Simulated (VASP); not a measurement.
# W4S in VASP: relaxation of the atoms with PBE

Aim: the relaxation of the atoms of W4S with PBE.

Everything below comes from runs of VASP 6.6.1. Logs are shortened: lines on timing, memory, paths and dates and some standing lists are left out, and cuts for length are marked.

## (1) The cell of the first run

The cell holds a slab with vacuum, 5 atoms: a = 3.184 Å, b = 3.184 Å, c = 20.143 Å, α = 90.00°, β = 90.00°, γ = 90.00°.

## (2) Relaxation of the atoms, PBE

File INCAR:

```
SYSTEM = W4S
PREC = Accurate
ENCUT = 520
EDIFF = 1E-6
ISMEAR = 0
SIGMA = 0.1
LREAL = .FALSE.
LASPH = .TRUE.
NELM = 100
ALGO = Normal
ISIF = 2
LWAVE = .FALSE.
LCHARG = .FALSE.
LDIPOL = .TRUE.
IDIPOL = 3
DIPOL = 0.5 0.5 0.353
GGA = PE
IBRION = 2
NSW = 36
EDIFFG = -0.025
```

File KPOINTS:

```
Automatic mesh
0
G
  8 8 1
  0 0 0
```

File POSCAR:

```
W4S
1.0
    3.1836991688      0.0000000000      0.0000000000
    0.0000000000      3.1836991688      0.0000000000
    0.0000000000      0.0000000000     20.1425775749
W S
4 1
Selective dynamics
Direct
    0.5000000000      0.5000000000      0.1985843165  F F F
    0.0000000000      0.0000000000      0.2776134069  F F F
    0.5000000000      0.5000000000      0.3599451800  F F F
    0.0000000000      0.0000000000      0.4290700901  F F F
    0.3750000000      0.5000000000      0.4985510865  F F T
```

Potentials or basis: VASP PAW PBE potentials, release 64 (W_sv, S).

Command:

```sh
$ cat potpaw_PBE.64/W_sv/POTCAR potpaw_PBE.64/S/POTCAR > POTCAR
$ mpirun -np 1 vasp_std > vasp.out
```

OUTCAR:

```text
SYSTEM = W4S
   PREC = Accurate
   ENCUT = 520
   EDIFF = 1E-6
   ISMEAR = 0
   LREAL = .FALSE.
   LASPH = .TRUE.
   NELM = 100
   ISIF = 2
   GGA = PE
   IBRION = 2
   NSW = 36
   EDIFFG = -0.025

 ion  position               nearest neighbor table
   1  0.500  0.500  0.199-   2 2.76   2 2.76   2 2.76   2 2.76   3 3.25
   2  0.000  0.000  0.278-   1 2.76   1 2.76   1 2.76   1 2.76   3 2.80   3 2.80   3 2.80   3 2.80
                             4 3.05
   3  0.500  0.500  0.360-   4 2.65   4 2.65   4 2.65   4 2.65   2 2.80   2 2.80   2 2.80   2 2.80
                             5 2.82   1 3.25
   4  0.000  0.000  0.429-   5 2.43   5 2.43   3 2.65   3 2.65   3 2.65   3 2.65   5 2.91   5 2.91
                             2 3.05
   5  0.375  0.500  0.499-   4 2.43   4 2.43   3 2.82   4 2.91   4 2.91

  LATTYP: Found a simple tetragonal cell.
 ALAT       =     3.1836991688
 C/A-ratio  =     6.3267841925

  Lattice vectors:

 A1 = (   3.1836991688,   0.0000000000,   0.0000000000)
 A2 = (   0.0000000000,   3.1836991688,   0.0000000000)
 A3 = (   0.0000000000,   0.0000000000,  20.1425775749)

Analysis of symmetry for initial positions (statically):
=====================================================================
 Subroutine PRICEL returns:
 Original cell was already a primitive cell.

 Routine SETGRP: Setting up the symmetry group for a
 simple tetragonal supercell.

 Subroutine GETGRP returns: Found  2 space group operations
 (whereof  2 operations were pure point group operations)
 out of a pool of 16 trial point group operations.

The static configuration has the point symmetry C_1h.

Analysis of symmetry for dynamics (positions and initial velocities):
=====================================================================
 Subroutine PRICEL returns:
 Original cell was already a primitive cell.

 Routine SETGRP: Setting up the symmetry group for a
 simple tetragonal supercell.

 Subroutine GETGRP returns: Found  2 space group operations
 (whereof  2 operations were pure point group operations)
 out of a pool of 16 trial point group operations.

The dynamic configuration has the point symmetry C_1h.

Analysis of constrained symmetry for selective dynamics:
=====================================================================
 Subroutine PRICEL returns:
 Original cell was already a primitive cell.

 Routine SETGRP: Setting up the symmetry group for a
 simple tetragonal supercell.

 Subroutine GETGRP returns: Found  2 space group operations
 (whereof  2 operations were pure point group operations)
 out of a pool of 16 trial point group operations.

The constrained configuration has the point symmetry C_1h.

 Subroutine INISYM returns: Found  2 space group operations
 (whereof  2 operations are pure point group operations),
 and found     1 'primitive' translations

----------------------------------------------------------------------------------------

                                     Primitive cell

  volume of cell :     204.1640

  direct lattice vectors                    reciprocal lattice vectors
     3.183699169  0.000000000  0.000000000     0.314100029  0.000000000  0.000000000
     0.000000000  3.183699169  0.000000000     0.000000000  0.314100029  0.000000000
     0.000000000  0.000000000 20.142577575     0.000000000  0.000000000  0.049646079

  length of vectors
     3.183699169  3.183699169 20.142577575     0.314100029  0.314100029  0.049646079

  position of ions in fractional coordinates (direct lattice)
     0.500000000  0.500000000  0.198584317
     0.000000000  0.000000000  0.277613407
     0.500000000  0.500000000  0.359945180
     0.000000000  0.000000000  0.429070090
     0.375000000  0.500000000  0.498551087

  ion indices of the primitive-cell ions
   primitive index   ion index
                 1           1
                 2           2
                 3           3
                 4           4
                 5           5

----------------------------------------------------------------------------------------

 KPOINTS: Automatic mesh

Automatic generation of k-mesh.
 Grid dimensions read from file:
 generate k-points for:    8    8    1

 Generating k-lattice:

  Cartesian coordinates                     Fractional coordinates (reciprocal lattice)
     0.039262504  0.000000000  0.000000000     0.125000000  0.000000000  0.000000000
     0.000000000  0.039262504  0.000000000     0.000000000  0.125000000  0.000000000
     0.000000000  0.000000000  0.049646079     0.000000000  0.000000000  1.000000000

  Length of vectors
     0.039262504  0.039262504  0.049646079

  Shift w.r.t. Gamma in fractional coordinates (k-lattice)
     0.000000000  0.000000000  0.000000000

 Subroutine IBZKPT returns following result:
 ===========================================

 Found     25 irreducible k-points:

 Following reciprocal coordinates:
            Coordinates               Weight
  0.000000  0.000000  0.000000      1.000000
  0.125000  0.000000  0.000000      2.000000
  0.000000  0.125000  0.000000      2.000000
  0.250000  0.000000  0.000000      2.000000
  0.000000  0.250000  0.000000      2.000000
  0.375000  0.000000  0.000000      2.000000
[... 16 lines left out ...]
  0.500000  0.375000  0.000000      2.000000
 -0.375000  0.500000  0.000000      2.000000
   k-points           NKPTS =     25   k-points in BZ     NKDIM =     25   number of bands    NBANDS=     37
   number of dos      NEDOS =    301   number of ions     NIONS =      5
   total plane-waves  NPLWV =  86400
   dimension x,y,z NGX =    24 NGY =   24 NGZ =  150
   dimension x,y,z NGXF=    48 NGYF=   48 NGZF=  300
   ions per type =               4   1
   NGX,Y,Z   is equivalent  to a cutoff of  12.53, 12.53, 12.38 a.u.
   NGXF,Y,Z  is equivalent  to a cutoff of  25.06, 25.06, 24.76 a.u.
 SYSTEM =  W4S
   PREC   = accura    normal or accurate (medium, high low for compatibility)
   ISTART =      0    job   : 0-new  1-cont  2-samecut
   ICHARG =      2    charge: 1-file 2-atom 10-const
   ISPIN  =      1    spin polarized calculation?
   LNONCOLLINEAR =      F non collinear calculations
   LSORBIT =      F    spin-orbit coupling
   LASPH  =      T    aspherical Exc in radial PAW
   ENCUT  =  520.0 eV  38.22 Ry    6.18 a.u.   5.92  5.92 37.45*2*pi/ulx,y,z
   NELM   =    100;   NELMIN=  2; NELMDL= -5     # of ELM steps
   EDIFF  = 0.1E-05   stopping-criterion for ELM
   LREAL  =      F    real-space projection
   EDIFFG = -.3E-01   stopping-criterion for IOM
   NSW    =     36    number of steps for IOM
   IBRION =      2    ionic relax: 0-MD 1-quasi-New 2-CG
   NFREE  =      1    steps in history (QN), initial steepest desc. (CG)
   ISIF   =      2    stress and relaxation
   ISYM   =      2    0-nonsym 1-usesym 2-fastsym
   POTIM  = 0.5000    time-step for ionic-motion
   TEBEG  =    0.0;   TEEND  =   0.0 temperature during run
   PSTRESS=    0.0 pullay stress
   NELECT =      62.0000    total number of electrons
   NUPDOWN=      -1.0000    fix difference up-down
   EMIN   =  10.00;   EMAX   =-10.00  energy-range for DOS
   EFERMI =   0.00;   METHOD = LEGACY
   ISMEAR =     0;   SIGMA  =   0.10  broadening in eV -4-tet -1-fermi 0-gaus
   EFERMI_NEDOS =   21; number of points for ismear=-14 and -15
   IALGO  =     38    algorithm
   IMIX   =      4    mixing-type and parameters
     AMIX     =   0.40;   BMIX     =  1.00
     AMIX_MAG =   1.60;   BMIX_MAG =  1.00
  volume/ion in A,a.u.               =      40.83       275.55
  Fermi-wavevector in a.u.,A,eV,Ry     =   1.100388  2.079431 16.474654  1.210853
  Thomas-Fermi vector in A             =   2.236798
   LORBIT       =      0    0 simple, 1 ext, 2 COOP (PROOUT), +10 PAW based schemes
   GGA     = PE    functional components
   LHFCALC =     F    Hartree Fock is set to
   AEXX    =    0.0000 exact exchange contribution
   IVDW    =     0    specifies the selected vdW correction
   LEPSILON=     F    determine dielectric tensor
   LRPA    =     F    only Hartree local field effects (RPA)
 conjugate gradient relaxation of ions
 non-spin polarized calculation
 Gauss-broadening in eV      SIGMA  =   0.10
  energy-cutoff  :      520.00
  volume of cell :      204.16
 maximum number of plane-waves:      5576
   NGX = 11   NGY = 11   NGZ = 75

 dipolmoment           0.000000      0.000000     -0.000181 electrons x Angstroem

--------------------------------------- Ionic step        1  -------------------------------------------

 number of electron      61.9999993 magnetization

 Free energy of the ion-electron system (eV)
  ---------------------------------------------------
  ext. energy  EPLUGINS =         0.00000000
  ---------------------------------------------------
  free energy    TOTEN  =       -52.79279869 eV

  energy without entropy =      -52.76513301  energy(sigma->0) =      -52.77896585

------------------------ aborting loop because EDIFF is reached ----------------------------------------

  FORCE on cell =-STRESS in cart. coord.  units (eV):
  Direction    XX          YY          ZZ          XY          YZ          ZX
  --------------------------------------------------------------------------------------
  -------------------------------------------------------------------------------------
  Total       -1.3141095     -3.2894549     -1.7971117      0.0000000      0.0000000      1.5710340
  in kB      -10.3124781    -25.8140075    -14.1028392      0.0000000      0.0000000     12.3286940
  external PRESSURE =     -16.7431083 kB  Pullay stress =       0.0000000 kB
[... 65 lines left out ...]
--------------------------------------- Ionic step        3  -------------------------------------------

 number of electron      61.9999993 magnetization

 dipolmoment           0.000000      0.000000      0.031438 electrons x Angstroem

 Free energy of the ion-electron system (eV)
  ---------------------------------------------------
  ext. energy  EPLUGINS =         0.00000000
  ---------------------------------------------------
  free energy    TOTEN  =       -52.79355435 eV

  energy without entropy =      -52.76561113  energy(sigma->0) =      -52.77958274

 E-fermi :   1.5877     XC(G=0):  -6.0561

 val. band max:        1.5702191861   @ k =   0.0000   0.0000   0.0000
 cond. band min:       1.6129114497   @ k =   0.2500   0.1250   0.0000
 fundamental gap:      0.0426922636
 Fermi energy:         1.5876601779

 k-point     1 :       0.0000    0.0000    0.0000
  band No.  band energies     occupation
      1     -72.7463      2.00000
      2     -72.5256      2.00000
      3     -72.4345      2.00000
      4     -72.3358      2.00000
      5     -37.2142      2.00000
      6     -37.2061      2.00000
[... 949 lines left out ...]
     36       3.8106      0.00000
     37       4.2772      0.00000

 [... further k-points ...]

------------------------ aborting loop because EDIFF is reached ----------------------------------------

 vacuum level on the upper side and lower side of the slab       (xc-potential included)         0.267        -0.280

  FORCE on cell =-STRESS in cart. coord.  units (eV):
  Direction    XX          YY          ZZ          XY          YZ          ZX
  --------------------------------------------------------------------------------------
  -------------------------------------------------------------------------------------
  Total       -1.1742343     -3.1168455     -1.6098490      0.0000000      0.0000000      1.6419476
  in kB       -9.2148072    -24.4594546    -12.6332951      0.0000000      0.0000000     12.8851887
  external PRESSURE =     -15.4358523 kB  Pullay stress =       0.0000000 kB
[... 20 lines left out ...]
  FREE ENERGIE OF THE ION-ELECTRON SYSTEM (eV)
  ---------------------------------------------------
  free  energy   TOTEN  =       -52.7935543540 eV

  energy  without entropy=      -52.7656111287  energy(sigma->0) =      -52.77958274

 reached required accuracy - stopping structural energy minimisation

 vacuum level on the upper side and lower side of the slab         6.236         5.675
```

Run time: 3.3 min. Hardware: 1 thread of Intel Xeon 6975P-C (Granite Rapids), shared host; peak memory 0.38 GiB.

Results:

| Property | Result |
| --- | --- |
| Free energy | -52.7936 eV |
| Energy gained by relaxing | 0.2 meV/atom |
| Ionic steps | 3 |
| Band gap on the k mesh | zero (bands 31 and 32 overlap by 1.33 eV) |

The path:
```
step  energy change (eV)  largest force on free atoms (eV/Å)  pressure (GPa)
   1              0.0000                              0.1065           -1.67
   2             -0.0004                              0.0670           -1.63
   3             -0.0008                              0.0023           -1.54
```

Final structure:
```yaml
crystal:
  lattice:
    - [3.18370, 0.00000, 0.00000]
    - [0.00000, 3.18370, 0.00000]
    - [0.00000, 0.00000, 20.14258]
  atoms:
    - { symbol: W, position: [0.50000, 0.50000, 0.19858] }
    - { symbol: W, position: [0.00000, 0.00000, 0.27761] }
    - { symbol: W, position: [0.50000, 0.50000, 0.35995] }
    - { symbol: W, position: [0.00000, 0.00000, 0.42907] }
    - { symbol: S, position: [0.37500, 0.50000, 0.49786] }
```

Caveat: spin-orbit coupling is left out, which moves the levels of the heavy elements.

The gap in the log of VASP goes by the Fermi energy; the results here count the filled bands.